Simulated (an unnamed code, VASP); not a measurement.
## Cs5I2: VASP beside the unnamed code

INCAR

```
SYSTEM = Cs5I2
PREC = Accurate ; ENCUT = 520
EDIFF = 1E-6 ; ISMEAR = 0
SIGMA = 0.1 ; LREAL = .False.
LASPH = .True. ; NELM = 80
ALGO = Normal ; ISIF = 2
LWAVE = .False. ; LCHARG = .True.
GGA = PE ; LELF = .True.
LVHAR = .True. ; NBANDS = 38
```

The input KPOINTS:

```
Automatic mesh
0
Gamma
  3 3 2
  0 0 0
```

File POSCAR:

```
Cs5I2
1.0
    6.0674221200      0.0000000000      0.0000000000
   -3.0337110600      5.2545416900      0.0000000000
    0.0000000000      0.0000000000     11.4383157700
Cs I
5 2
Direct
    0.3333333300      0.6666666700      0.3491878400
    0.3333333300      0.6666666700      0.6508121600
    0.6666666700      0.3333333300      0.6508121600
    0.6666666700      0.3333333300      0.3491878400
    0.0000000000      0.0000000000      0.0000000000
    0.3333333300      0.6666666700      0.0000000000
    0.6666666700      0.3333333300      0.0000000000
```

Input for the unnamed code:

```yaml
crystal:
  lattice:
    - [6.06742212, 0.0, 0.0]
    - [-3.03371106, 5.25454169, 0.0]
    - [0.0, 0.0, 11.43831577]
  atoms:
    - { symbol: Cs, position: [0.33333333, 0.66666667, 0.34918784] }
    - { symbol: Cs, position: [0.33333333, 0.66666667, 0.65081216] }
    - { symbol: Cs, position: [0.66666667, 0.33333333, 0.65081216] }
    - { symbol: Cs, position: [0.66666667, 0.33333333, 0.34918784] }
    - { symbol: Cs, position: [0.0, 0.0, 0.0] }
    - { symbol: I, position: [0.33333333, 0.66666667, 0.0] }
    - { symbol: I, position: [0.66666667, 0.33333333, 0.0] }
basis:
  ecutwfc: 420
kpoints:
  mp_grid: { grid: [3, 3, 2] }
hamiltonian:
  xc: pbe
scf:
  occupations: { method: gaussian, width: 0.1 }
  lower_state_search: "off"
output:
  forces: true
  stress: true
  eigenvalues: true
```

Alike in both runs: task single point; functional PBE; k mesh 3 × 3 × 2; occupations gaussian, width 0.1 eV; no spin polarisation.

```csv
,VASP,unnamed code
version,VASP 6.6.1,unnamed code
potentials or method,"VASP PAW PBE potentials, release 64 (Cs_sv, I)","scalar-relativistic, plane waves, PAW"
plane-wave cutoff (eV),520,420
valence electrons in the cell,59,79
```

The unnamed code gave:

* gap on the k mesh at the Fermi level (eV): none
* pressure (GPa): 4.4
* traceless stress, the component that is largest in VASP (GPa): -4.60
* rms of the force components (eV/Å): 0.421

Q: What did VASP give for the same quantities?

A: gap on the k mesh at the Fermi level (eV): none; pressure (GPa): 4.5; traceless stress, the component that is largest in VASP (GPa): -4.62; rms of the force components (eV/Å): 0.432.

Atom by atom the forces differ by 0.010 eV/Å (rms over components). A gap of «none» marks a metal or a gap that the smearing closes. With one functional, cell and mesh, what is left measures potentials, basis and numerics. VASP's potentials hold 59 valence electrons a cell and the unnamed code's 79, so a difference there can come from the potentials and not from the codes.

The k mesh is coarse, so the values compare programs but aren't converged. Neither program's run includes spin-orbit coupling.

How long it took:

|  | VASP | unnamed code |
| --- | --- | --- |
| wall time | not given | 8.9 s |
| run on | 1 core | 1 thread |
| processor | AMD EPYC 9R45 (Zen 5) | Intel Xeon Platinum 8259CL (Skylake/Cascade Lake) |
| launch command | `mpirun -np 1 vasp_std > vasp.out` | `dft run input.yaml --threads 1 --pin off --max-ram 2560MiB --backend cpu --events-out ev --progress --plain --runs-dir out` |

Each run was timed once on a shared host, so it is rough. A time includes anything else that the run computed. The unnamed code was a development build. These times show the scale of the cost.
